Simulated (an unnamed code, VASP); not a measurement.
Sc3Al: VASP beside the unnamed code

INCAR

```
ALGO = Normal ; EDIFF = 1E-6
ENCUT = 520 ; GGA = PS
ISIF = 2 ; ISMEAR = 0
LASPH = T ; LCHARG = T
LELF = T ; LREAL = F
LVHAR = T ; LWAVE = F
NBANDS = 26 ; NELM = 100
PREC = Accurate ; SIGMA = 0.05
```

Contents of KPOINTS:

```
k-points
0
Gamma
  8 8 8
```

Contents of POSCAR:

```
Sc3Al
1.0
    4.4319878233      0.0000000000      0.0000000000
    0.0000000000      4.4319878233      0.0000000000
    0.0000000000      0.0000000000      4.4319878233
Sc Al
3 1
Direct
    0.5000000000      0.0000000000      0.5000000000
    0.0000000000      0.5000000000      0.5000000000
    0.5000000000      0.5000000000      0.0000000000
   -0.0022718068     -0.0089317900     -0.0065066857
```

Input for the unnamed code:

```yaml
crystal:
  lattice:
    - [4.4319878233, 0.0, 0.0]
    - [0.0, 4.4319878233, 0.0]
    - [0.0, 0.0, 4.4319878233]
  atoms:
    - { symbol: Sc, position: [0.5, 0.0, 0.5] }
    - { symbol: Sc, position: [0.0, 0.5, 0.5] }
    - { symbol: Sc, position: [0.5, 0.5, 0.0] }
    - { symbol: Al, position: [-0.0022718068, -0.00893179, -0.0065066857] }
basis:
  ecutwfc: 500
  fft_grid_basis: typed
kpoints:
  mp_grid: { grid: [8, 8, 8] }
hamiltonian:
  xc: pbesol
  pseudopotentials: { kind: paw }
scf:
  occupations: { method: gaussian, width: 0.05 }
output:
  forces: true
  stress: true
  eigenvalues: true
  bader: true
  write_density: true
  volumetric_format: npy
```

Alike in both runs: task single point; functional PBEsol; k mesh 8 × 8 × 8; occupations gaussian, width 0.05 eV; no spin polarisation.

```csv
,VASP,unnamed code
version,VASP 6.6.1,unnamed code
potentials or method,"VASP PAW PBE potentials, release 64 (Sc_sv, Al), cutoff 520 eV","scalar-relativistic, plane waves, PAW"
valence electrons in the cell,36,36
```

```csv
,VASP,unnamed code,unnamed code less VASP
gap on the k mesh at the Fermi level (eV),none,none,-
pressure (GPa),-2.4,-2.5,-0.06
rms of the force components (eV/Å),0.066,0.065,-0.0005
```

VASP's potentials were made for PBE, not for PBEsol. Atom by atom the forces differ by 0.001 eV/Å (rms over components). A gap of «none» marks a metal or a gap that the smearing closes.

Cost of the runs:

- unnamed code: 75 s of wall time on 1 thread of an Arm Neoverse V2, started by `dft run input.yaml --threads 1 --pin off --max-ram 2560MiB --backend cpu --events-out ev --progress --plain --runs-dir out`.

Each run was timed once on a shared host, so it is rough. A time includes anything else that the run computed. The unnamed code was a development build. These times show the scale of the cost.
